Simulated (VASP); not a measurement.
**Ga3W2F: single point with PBE**

The system is Ga3W2F.

```
CELL_PARAMETERS angstrom
3.90933 0.00000 0.00000
0.00000 3.90933 0.00000
0.00000 0.00000 6.42242
ATOMIC_POSITIONS crystal
Ga 0.50000 0.00000 0.00000
Ga 0.00000 0.50000 0.00000
Ga 0.50000 0.50000 0.00000
W 0.50000 0.50000 0.65870
W 0.50000 0.50000 0.34130
F 0.00000 0.00000 0.50000
```

The cell was generated, and may not be a known phase.

```yaml
Program: VASP 6.6.1
Task: single point
Functional: PBE
Potentials_or_basis: VASP PAW PBE potentials, release 64 (Ga_d, W_sv, F)
Cutoff: 600 eV
k_mesh: 4 × 4 × 4
Occupations: gaussian, width 0.1 eV
Spin: collinear spin
Starting_moments: "[0.0, 0.0, 0.01, 0.29, 0.29, 0.09] μB"
```

* Pressure: 58.9 GPa
* Largest force: 0.330 eV/Å
* Net moment: 1.34 μB per cell
* Site moments: Ga +0.01, +0.02 (each value once); W +0.48; F +0.07 μB
* Valence electrons inside the program's atomic spheres: Ga 12.21, 13.33 (each value once); W 12.41; F 5.97

Forces on the atoms (eV/Å):
```
Ga   0.000  0.000  0.000
Ga   0.000  0.000  0.000
Ga   0.000  0.000  0.000
W    0.000  0.000  0.330
W    0.000  0.000 -0.330
F    0.000  0.000  0.000
```

Stress tensor (GPa, compression positive):
```
53.77  0.00  0.00
 0.00 53.77  0.00
 0.00  0.00 69.23
```

Levels at points of the mesh, in eV from the Fermi level:
Spin up:
| k point | band 36 | band 37 | band 38 | band 39 | band 40 | band 41 |
| --- | --- | --- | --- | --- | --- | --- |
| (0.00, 0.00, 0.00) | -1.30 | -1.09 | -0.60 | 0.07 | 0.40 | 1.08 |
| (0.50, 0.00, 0.00) | -0.84 | -0.42 | -0.20 | 0.53 | 0.96 | 1.84 |
| (0.50, 0.50, 0.00) | -1.59 | -1.32 | -0.71 | -0.01 | 0.43 | 1.24 |
| (0.00, 0.00, 0.50) | -2.67 | -0.59 | -0.54 | 1.05 | 1.27 | 1.66 |
| (0.50, 0.00, 0.50) | -0.88 | -0.12 | -0.08 | -0.01 | 1.89 | 2.09 |
| (0.50, 0.50, 0.50) | -0.18 | 0.05 | 0.81 | 0.81 | 1.24 | 1.49 |
Spin down:
| k point | band 33 | band 34 | band 35 | band 36 | band 37 | band 38 | band 39 | band 40 |
| --- | --- | --- | --- | --- | --- | --- | --- | --- |
| (0.00, 0.00, 0.00) | -3.20 | -1.62 | -1.11 | -1.11 | -0.78 | 0.10 | 0.23 | 0.73 |
| (0.50, 0.00, 0.00) | -2.53 | -1.73 | -0.76 | -0.52 | 0.08 | 0.12 | 1.22 | 1.32 |
| (0.50, 0.50, 0.00) | -1.62 | -1.59 | -1.59 | -1.50 | -1.01 | -0.13 | 0.40 | 0.98 |
| (0.00, 0.00, 0.50) | -2.55 | -2.54 | -2.54 | -2.40 | -0.32 | 0.11 | 1.42 | 1.77 |
| (0.50, 0.00, 0.50) | -2.87 | -1.67 | -1.29 | -0.72 | 0.38 | 0.40 | 0.50 | 2.21 |
| (0.50, 0.50, 0.50) | -3.37 | -3.19 | -1.04 | 0.32 | 0.46 | 0.98 | 0.98 | 1.88 |

Wall time 5.1 min on 1 thread of Oxide Virtual Turin-like Processor, with other jobs on the host, peak memory 0.33 GiB.

Caveat: the k points lie up to 0.40 Å⁻¹ apart; atoms lie so close that the PAW spheres overlap strongly, which falsifies energies and pressures; a moment this small can come from the mesh or the smearing; spin-orbit coupling is left out, which moves the levels of the heavy elements.
